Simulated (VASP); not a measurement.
# MoS2 (P-3m1) in VASP: further runs

The runs below take MoS2 through single point, relaxation of cell and atoms, with BLYP+D3(BJ), PBEsol, r2SCAN.

Everything below comes from runs of VASP 6.6.1. Logs are shortened: lines on timing, memory, paths and dates and some standing lists are left out, and cuts for length are marked.

## (1) The cell of the first run

The structure is trigonal, space group P-3m1 (No. 164). The conventional cell has a = 3.236 Å, b = 3.236 Å, c = 5.609 Å, α = 90.00°, β = 90.00°, γ = 120.00°. Mo (site symmetry -3m) has 6 S at 2.43 Å and 6 Mo at 3.24 Å within 3.3 Å. S (site symmetry 3m) has 3 Mo at 2.43 Å and 9 S at 3.12 to 3.24 Å within 3.3 Å.

## (2) Single point, BLYP+D3(BJ)

File INCAR:

```
PREC = Accurate
ENCUT = 520
EDIFF = 1E-6
ISMEAR = -1
SIGMA = 0.1
LREAL = F
LASPH = T
NELM = 80
ALGO = Normal
ISIF = 2
LWAVE = F
LCHARG = T
GGA = B5
ALDAX = 1.0
AGGAX = 1.0
AGGAC = 1.0
ALDAC = 0.0
IVDW = 12
LELF = T
LVHAR = T
VDW_S6 = 1.0
VDW_S8 = 2.6996
VDW_A1 = 0.4298
VDW_A2 = 4.2359
NBANDS = 20
```

File KPOINTS:

```
Automatic mesh
0
Gamma
  12 12 6
```

File POSCAR:

```
MoS2
1.0
    3.2363868845      0.0000000000      0.0000000000
   -1.6181934423      2.8027932585      0.0000000000
    0.0000000000      0.0000000000      5.6086439798
Mo S
1 2
Direct
    0.0000000000      0.0000000000      0.5000000000
    0.3333333333      0.6666666667      0.2232262635
    0.6666666667      0.3333333333      0.7767737365
```

Potentials or basis: VASP PAW PBE potentials, release 64 (Mo_sv, S).

On the command line:

```sh
cat potpaw_PBE.64/Mo_sv/POTCAR potpaw_PBE.64/S/POTCAR > POTCAR
mpirun -np 1 vasp_std > vasp.out
```

OUTCAR:

```text
PREC = Accurate
   ENCUT = 520
   EDIFF = 1E-6
   ISMEAR = -1
   LREAL = F
   LASPH = T
   NELM = 80
   ISIF = 2
   GGA = B5
   IVDW = 12
 IVDW          = 12

 ion  position               nearest neighbor table
   1  0.000  0.000  0.500-   2 2.43   3 2.43   3 2.43   2 2.43   3 2.43   2 2.43
   2  0.333  0.667  0.223-   1 2.43   1 2.43   1 2.43
   3  0.667  0.333  0.777-   1 2.43   1 2.43   1 2.43

  LATTYP: Found a hexagonal cell.
 ALAT       =     3.2363868845
 C/A-ratio  =     1.7329955225

  Lattice vectors:

 A1 = (   3.2363868845,   0.0000000000,   0.0000000000)
 A2 = (  -1.6181934423,   2.8027932585,   0.0000000000)
 A3 = (   0.0000000000,   0.0000000000,   5.6086439798)

Analysis of symmetry for initial positions (statically):
=====================================================================
 Subroutine PRICEL returns:
 Original cell was already a primitive cell.

 Routine SETGRP: Setting up the symmetry group for a
 hexagonal supercell.

 Subroutine GETGRP returns: Found 12 space group operations
 (whereof 12 operations were pure point group operations)
 out of a pool of 24 trial point group operations.

The static configuration has the point symmetry D_3d.

Analysis of symmetry for dynamics (positions and initial velocities):
=====================================================================
 Subroutine PRICEL returns:
 Original cell was already a primitive cell.

 Routine SETGRP: Setting up the symmetry group for a
 hexagonal supercell.

 Subroutine GETGRP returns: Found 12 space group operations
 (whereof 12 operations were pure point group operations)
 out of a pool of 24 trial point group operations.

The dynamic configuration has the point symmetry D_3d.

 Subroutine INISYM returns: Found 12 space group operations
 (whereof 12 operations are pure point group operations),
 and found     1 'primitive' translations

----------------------------------------------------------------------------------------

                                     Primitive cell

  volume of cell :      50.8756

  direct lattice vectors                    reciprocal lattice vectors
     3.236386884  0.000000000  0.000000000     0.308986544  0.178393465  0.000000000
    -1.618193442  2.802793258  0.000000000     0.000000000  0.356786929  0.000000000
     0.000000000  0.000000000  5.608643980     0.000000000  0.000000000  0.178296216

  length of vectors
     3.236386884  3.236386885  5.608643980     0.356786929  0.356786929  0.178296216

  position of ions in fractional coordinates (direct lattice)
     0.000000000  0.000000000  0.500000000
     0.333333333  0.666666667  0.223226264
     0.666666667  0.333333333  0.776773736

  ion indices of the primitive-cell ions
   primitive index   ion index
                 1           1
                 2           2
                 3           3

----------------------------------------------------------------------------------------

 KPOINTS: Automatic mesh

Automatic generation of k-mesh.
 Grid dimensions read from file:
 generate k-points for:   12   12    6

 Generating k-lattice:

  Cartesian coordinates                     Fractional coordinates (reciprocal lattice)
     0.025748879  0.014866122  0.000000000     0.083333333  0.000000000  0.000000000
     0.000000000  0.029732244  0.000000000     0.000000000  0.083333333  0.000000000
     0.000000000  0.000000000  0.029716036     0.000000000  0.000000000  0.166666667

  Length of vectors
     0.029732244  0.029732244  0.029716036

  Shift w.r.t. Gamma in fractional coordinates (k-lattice)
     0.000000000  0.000000000  0.000000000

 Subroutine IBZKPT returns following result:
 ===========================================

 Found    100 irreducible k-points:

 Following reciprocal coordinates:
            Coordinates               Weight
  0.000000  0.000000  0.000000      1.000000
  0.083333 -0.000000  0.000000      6.000000
  0.166667 -0.000000  0.000000      6.000000
  0.250000  0.000000  0.000000      6.000000
  0.333333 -0.000000  0.000000      6.000000
  0.416667  0.000000  0.000000      6.000000
[... 16 lines left out ...]
  0.166667 -0.000000  0.166667      6.000000
  0.000000  0.166667  0.166667      6.000000
 [... further k-points ...]
   k-points           NKPTS =    100   k-points in BZ     NKDIM =    100   number of bands    NBANDS=     20
   number of dos      NEDOS =    301   number of ions     NIONS =      3
   total plane-waves  NPLWV =  24192
   dimension x,y,z NGX =    24 NGY =   24 NGZ =   42
   dimension x,y,z NGXF=    48 NGYF=   48 NGZF=   84
   ions per type =               1   2
   NGX,Y,Z   is equivalent  to a cutoff of  12.33, 12.33, 12.45 a.u.
   NGXF,Y,Z  is equivalent  to a cutoff of  24.66, 24.66, 24.90 a.u.
 SYSTEM =  unknown system
   PREC   = accura    normal or accurate (medium, high low for compatibility)
   ISTART =      0    job   : 0-new  1-cont  2-samecut
   ICHARG =      2    charge: 1-file 2-atom 10-const
   ISPIN  =      1    spin polarized calculation?
   LNONCOLLINEAR =      F non collinear calculations
   LSORBIT =      F    spin-orbit coupling
   LASPH  =      T    aspherical Exc in radial PAW
   ENCUT  =  520.0 eV  38.22 Ry    6.18 a.u.   6.02  6.02 10.43*2*pi/ulx,y,z
   NELM   =     80;   NELMIN=  2; NELMDL= -5     # of ELM steps
   EDIFF  = 0.1E-05   stopping-criterion for ELM
   LREAL  =      F    real-space projection
   EDIFFG = 0.1E-04   stopping-criterion for IOM
   NSW    =      0    number of steps for IOM
   IBRION =     -1    ionic relax: 0-MD 1-quasi-New 2-CG
   NFREE  =      0    steps in history (QN), initial steepest desc. (CG)
   ISIF   =      2    stress and relaxation
   ISYM   =      2    0-nonsym 1-usesym 2-fastsym
   POTIM  = 0.5000    time-step for ionic-motion
   TEBEG  =    0.0;   TEEND  =   0.0 temperature during run
   PSTRESS=    0.0 pullay stress
   NELECT =      26.0000    total number of electrons
   NUPDOWN=      -1.0000    fix difference up-down
   EMIN   =  10.00;   EMAX   =-10.00  energy-range for DOS
   EFERMI =   0.00;   METHOD = LEGACY
   ISMEAR =    -1;   SIGMA  =   0.10  broadening in eV -4-tet -1-fermi 0-gaus
   EFERMI_NEDOS =   21; number of points for ismear=-14 and -15
   IALGO  =     38    algorithm
   IMIX   =      4    mixing-type and parameters
     AMIX     =   0.40;   BMIX     =  1.00
     AMIX_MAG =   1.60;   BMIX_MAG =  1.00
  volume/ion in A,a.u.               =      16.96       114.44
  Fermi-wavevector in a.u.,A,eV,Ry     =   1.308869  2.473404 23.308656  1.713138
  Thomas-Fermi vector in A             =   2.439506
   LORBIT       =      0    0 simple, 1 ext, 2 COOP (PROOUT), +10 PAW based schemes
   GGA     = B5    functional components
   LHFCALC =     F    Hartree Fock is set to
   AEXX    =    0.0000 exact exchange contribution
   IVDW    =    12    specifies the selected vdW correction
   LEPSILON=     F    determine dielectric tensor
   LRPA    =     F    only Hartree local field effects (RPA)
 non-spin polarized calculation
  energy-cutoff  :      520.00
  volume of cell :       50.88
 maximum number of plane-waves:      1393
   NGX = 13   NGY = 13   NGZ = 21

 number of electron      26.0000003 magnetization

 Free energy of the ion-electron system (eV)
  ---------------------------------------------------
  ext. energy  EPLUGINS =         0.00000000
  ---------------------------------------------------
  free energy    TOTEN  =       -18.33666542 eV

  energy without entropy =      -18.29339730  energy(sigma->0) =      -18.31503136

 E-fermi :   8.7872     XC(G=0): -10.6085

 val. band max:        8.7444571233   @ k =  -0.2500  -0.4167   0.3333
 cond. band min:       8.7935039610   @ k =   0.0833  -0.0000   0.3333
 fundamental gap:      0.0490468377
 Fermi energy:         8.7871571298

 k-point     1 :       0.0000    0.0000    0.0000
  band No.  band energies     occupation
      1     -52.7831      2.00000
      2     -26.9348      2.00000
      3     -26.9083      2.00000
      4     -26.9083      2.00000
      5      -6.2810      2.00000
      6      -4.2377      2.00000
[... 12 lines left out ...]
     19      15.7311      0.00000
     20      18.2325      0.00000

 k-point     2 :       0.0833   -0.0000    0.0000
  band No.  band energies     occupation
      1     -52.7810      2.00000
      2     -26.9309      2.00000
      3     -26.9294      2.00000
      4     -26.9132      2.00000
      5      -6.1787      2.00000
      6      -4.2284      2.00000
[... 12 lines left out ...]
     19      16.1268      0.00000
     20      18.0367      0.00000

 k-point     3 :       0.1667   -0.0000    0.0000
  band No.  band energies     occupation
      1     -52.7755      2.00000
      2     -26.9874      2.00000
      3     -26.9265      2.00000
      4     -26.9193      2.00000
      5      -5.8849      2.00000
      6      -4.2032      2.00000
[... 12 lines left out ...]
     19      16.8941      0.00000
     20      17.9153      0.00000

 k-point     4 :       0.2500    0.0000    0.0000
  band No.  band energies     occupation
      1     -52.7680      2.00000
      2     -27.0654      2.00000
      3     -26.9447      2.00000
      4     -26.9037      2.00000
      5      -5.4414      2.00000
      6      -4.1681      2.00000
[... 12 lines left out ...]
     19      16.7602      0.00000
     20      18.2341      0.00000

 k-point     5 :       0.3333   -0.0000    0.0000
  band No.  band energies     occupation
      1     -52.7604      2.00000
      2     -27.1425      2.00000
      3     -26.9628      2.00000
      4     -26.8880      2.00000
      5      -4.9330      2.00000
      6      -4.1259      2.00000
[... 12 lines left out ...]
     19      16.1735      0.00000
     20      17.4817      0.00000
[... 353 lines left out ...]
      6      -4.4092      2.00000
[... 12 lines left out ...]
     19      16.4504      0.00000
     20      17.9527      0.00000

 k-point    22 :       0.0000    0.0833    0.1667
  band No.  band energies     occupation
      1     -52.7811      2.00000
      2     -26.9309      2.00000
      3     -26.9294      2.00000
      4     -26.9132      2.00000
      5      -6.0794      2.00000
      6      -4.4143      2.00000
[... 12 lines left out ...]
     19      16.4441      0.00000
     20      18.2860      0.00000

 k-point    23 :       0.1667   -0.0000    0.1667
  band No.  band energies     occupation
      1     -52.7755      2.00000
      2     -26.9874      2.00000
      3     -26.9265      2.00000
      4     -26.9193      2.00000
      5      -5.8064      2.00000
      6      -4.3320      2.00000
[... 12 lines left out ...]
     19      16.7417      0.00000
     20      17.7520      0.00000

 k-point    24 :       0.0000    0.1667    0.1667
  band No.  band energies     occupation
      1     -52.7755      2.00000
      2     -26.9874      2.00000
      3     -26.9265      2.00000
      4     -26.9193      2.00000
      5      -5.7854      2.00000
      6      -4.3727      2.00000
[... 12 lines left out ...]
     19      17.0959      0.00000
     20      18.2034      0.00000

 [... further k-points ...]

------------------------ aborting loop because EDIFF is reached ----------------------------------------

 Edisp (eV)   -2.97646

 E8    (eV) :    -2.1127

  FORCE on cell =-STRESS in cart. coord.  units (eV):
  Direction    XX          YY          ZZ          XY          YZ          ZX
  --------------------------------------------------------------------------------------
  -------------------------------------------------------------------------------------
  Total       0.00988     0.00988     0.01546    -0.00000     0.00000     0.00000
  in kB       0.31099     0.31099     0.48675    -0.00000     0.00000     0.00000
  external pressure =        0.37 kB  Pullay stress =        0.00 kB

 VOLUME and BASIS-vectors are now :
 -----------------------------------------------------------------------------
  energy-cutoff  :      520.00
  volume of cell :       50.88
      direct lattice vectors                 reciprocal lattice vectors
     3.236386884  0.000000000  0.000000000     0.308986544  0.178393465  0.000000000
    -1.618193442  2.802793258  0.000000000     0.000000000  0.356786929  0.000000000
     0.000000000  0.000000000  5.608643980     0.000000000  0.000000000  0.178296216

 POSITION                                       TOTAL-FORCE (eV/Angst)
 -----------------------------------------------------------------------------------
      0.00000      0.00000      2.80432        -0.000000      0.000000      0.000000
     -0.00000      1.86853      1.25200        -0.000000      0.000000     -0.009607
      1.61819      0.93426      4.35665         0.000000      0.000000      0.009607
 -----------------------------------------------------------------------------------
    total drift:                                0.000000      0.000000     -0.000000

  FREE ENERGIE OF THE ION-ELECTRON SYSTEM (eV)
  ---------------------------------------------------
  free  energy   TOTEN  =       -21.3131285595 eV

  energy  without entropy=      -21.2698604332  energy(sigma->0) =      -21.29149450
```

Run time: 69 s. Hardware: 1 thread of Intel Xeon Platinum 8375C at 2.90GHz (Ice Lake), shared host; peak memory 0.24 GiB.

What came out:

| Property | Result |
| --- | --- |
| Free energy | -21.3131 eV |
| Pressure | 0.0 GPa |
| Largest force | 0.010 eV/Å |
| Band gap on the k mesh | zero (bands 13 and 14 overlap by 1.29 eV) |
| Dispersion energy per atom | -0.992 eV |

Forces in eV/Å, atoms in the order of the input:
```
Mo   0.000  0.000  0.000
S    0.000  0.000 -0.010
S    0.000  0.000  0.010
```

Caveat: the PAW data sets were made with another functional, which shifts forces and pressure a little.

## (3) Single point, PBEsol

This run uses another cell than the first one, of 17.43 Å³/atom.

File INCAR:

```
ALGO = Normal ; EDIFF = 1E-7
ENCUT = 520 ; GGA = PS
ISIF = 2 ; ISMEAR = -1
LASPH = T ; LCHARG = T
LELF = T ; LREAL = F
LVHAR = T ; LWAVE = F
NBANDS = 20 ; NELM = 60
PREC = Accurate ; SIGMA = 0.1
```

File KPOINTS:

```
k-points
0
Gamma
  12 12 6
```

File POSCAR:

```
MoS2
1.0
    3.1451555807      0.0000000000      0.0000000000
   -1.5725777903      2.7237846317      0.0000000000
    0.0000000000      0.0000000000      6.1045739087
Mo S
1 2
Direct
    0.0000000000      0.0000000000      0.5000000000
    0.3333333333      0.6666666667      0.2405494367
    0.6666666667      0.3333333333      0.7594505633
```

Potentials or basis: VASP PAW PBE potentials, release 64 (Mo_sv, S).

On the command line:

```sh
cat potpaw_PBE.64/Mo_sv/POTCAR potpaw_PBE.64/S/POTCAR > POTCAR
mpirun -np 1 vasp_std > vasp.out
```

Wall time 74 s (1 thread of Intel Xeon Platinum 8375C at 2.90GHz (Ice Lake), shared host); peak memory 0.23 GiB.

The run converged. Its results:

| Property | Result |
| --- | --- |
| Free energy | -22.6376 eV |
| Pressure | 0.0 GPa |
| Band gap on the k mesh | zero (bands 13 and 14 overlap by 1.03 eV) |

Levels at points of the mesh, in eV from the Fermi level:
| k point | band 9 | band 10 | band 11 | band 12 | band 13 | band 14 | band 15 | band 16 | band 17 | band 18 |
| --- | --- | --- | --- | --- | --- | --- | --- | --- | --- | --- |
| (0.00, 0.00, 0.00) | -3.84 | -1.70 | -1.54 | -0.86 | -0.86 | -0.03 | -0.03 | 3.20 | 3.20 | 6.22 |
| (0.50, 0.00, 0.00) | -4.98 | -4.00 | -3.42 | -1.90 | -1.67 | 1.28 | 1.84 | 3.77 | 3.80 | 5.57 |
| (0.00, 0.00, 0.50) | -3.82 | -3.82 | -0.87 | -0.87 | -0.15 | -0.15 | -0.15 | 3.47 | 3.47 | 6.28 |
| (0.50, 0.00, 0.50) | -5.02 | -4.10 | -2.48 | -2.28 | -1.39 | 1.28 | 1.99 | 3.23 | 4.25 | 5.04 |

Caveat: the PAW data sets were made with another functional, which shifts forces and pressure a little; this functional lacks dispersion, which binds layers or chains, so the pressure and a relaxed spacing across them are unreliable.

## (4) Single point, r2SCAN

This run uses another cell than the first one, of 18.77 Å³/atom.

File POSCAR:

```
MoS2
1.0
    3.2266145470      0.0000000000      0.0000000000
   -1.6133072735      2.7943301659      0.0000000000
    0.0000000000      0.0000000000      6.2463025677
Mo S
1 2
Direct
    0.0000000000      0.0000000000      0.5000000000
    0.3333333333      0.6666666667      0.2522154953
    0.6666666667      0.3333333333      0.7477845047
```

File INCAR.step1:

```
SYSTEM = MoS2
PREC = Accurate
ENCUT = 520
ISMEAR = -1
SIGMA = 0.1
LREAL = .FALSE.
LASPH = .TRUE.
NELM = 60
NBANDS = 20
GGA = PE
ALGO = Normal
EDIFF = 1E-4
LWAVE = .TRUE.
LCHARG = .FALSE.
```

File INCAR.step2:

```
SYSTEM = MoS2
PREC = Accurate
ENCUT = 520
EDIFF = 1E-6
ISMEAR = -1
SIGMA = 0.1
LREAL = .FALSE.
LASPH = .TRUE.
NELM = 60
ALGO = Normal
ISIF = 2
LWAVE = .FALSE.
LCHARG = .FALSE.
METAGGA = R2SCAN
LMIXTAU = .TRUE.
NBANDS = 20
ISTART = 1
```

File KPOINTS:

```
regular mesh
0
G
  12 12 6
  0 0 0
```

On the command line:

```sh
cat potpaw_PBE.64/Mo_sv/POTCAR potpaw_PBE.64/S/POTCAR > POTCAR
cp INCAR.step1 INCAR
mpirun -np 1 vasp_std > vasp.out
cp INCAR.step2 INCAR
mpirun -np 1 vasp_std > vasp.out
```

It took 3.6 min on 1 thread of Intel Xeon Platinum 8375C at 2.90GHz (Ice Lake), shared host; peak memory 0.24 GiB.

It converged, with:

```
Free energy            : -44.1746 eV
Pressure               : 0.0 GPa
Largest force          : 0.007 eV/Å
Band gap on the k mesh : zero (bands 13 and 14 overlap by 1.20 eV)
```

Forces in eV/Å, atoms in the order of the input:
```
Mo   0.000  0.000  0.000
S    0.000  0.000 -0.007
S    0.000  0.000  0.007
```

Levels at points of the mesh, in eV from the Fermi level:
```tsv
k point	band 11	band 12	band 13	band 14	band 15	band 16
(0.00, 0.00, 0.00)	-1.09	-0.98	-0.98	-0.40	-0.40	3.32
(0.50, 0.00, 0.00)	-3.45	-1.93	-1.77	1.00	1.82	3.79
(0.00, 0.00, 0.50)	-0.99	-0.99	-0.49	-0.49	-0.04	3.51
(0.50, 0.00, 0.50)	-2.56	-2.17	-1.75	1.00	1.84	3.41
```

Caveat: the PAW data sets were made with another functional, which shifts forces and pressure a little.

(Continued in part 2 of 2.)

The gap in the log of VASP goes by the Fermi energy; the results here count the filled bands.